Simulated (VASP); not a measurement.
The system is InAs.

```
In As
1.0
     3.04367   -3.04367    0.00000
     0.00000    3.04367   -3.04367
     6.08734    6.08734    6.08734
In As
3 3
Direct
  0.00000 0.00000 0.00000
  0.33333 0.66667 0.33333
  0.66667 0.33333 0.66667
  0.00000 0.00000 0.25000
  0.33333 0.66667 0.58333
  0.66667 0.33333 0.91667
```

Base run:

```yaml
Program: VASP 6.6.1
Functional: PBEsol
Potentials_or_basis: VASP PAW PBE potentials, release 64 (In_d, As)
Cutoff: 400 eV
k_mesh: 6 × 6 × 3
Occupations: fermi-dirac, width 0.05 eV
Spin: no spin polarisation
```

Its results: band gap on the k mesh zero (filled and empty bands touch); pressure 0.1 GPa.

**Question.** The run is repeated on the same cell with these changes: functional from PBEsol to r2SCAN; cutoff from 400 eV to 440 eV; k mesh from 6 × 6 × 3 to 4 × 4 × 2. What comes out?

**Answer.** Band gap on the k mesh 0.13 eV; pressure 0.8 GPa.

Several settings changed at once, so the effect can't be laid on one alone.

Caveats: some runs use coarse meshes; the PAW data sets were made with another functional, which shifts forces and pressure a little; spin-orbit coupling is left out, which moves the levels of the heavy elements.

Wall-clock times with 6 atoms in the input: PBEsol single point, 82 s on one MPI rank of AMD EPYC 9R45 (Zen 5); r2SCAN single point, 4.1 min on one MPI rank of Intel Xeon 6975P-C. Launch command: `mpirun -np 1 vasp_std > vasp.out`. The times give a sense of scale, and aren't a controlled comparison. The hosts were shared, so the times are rough.
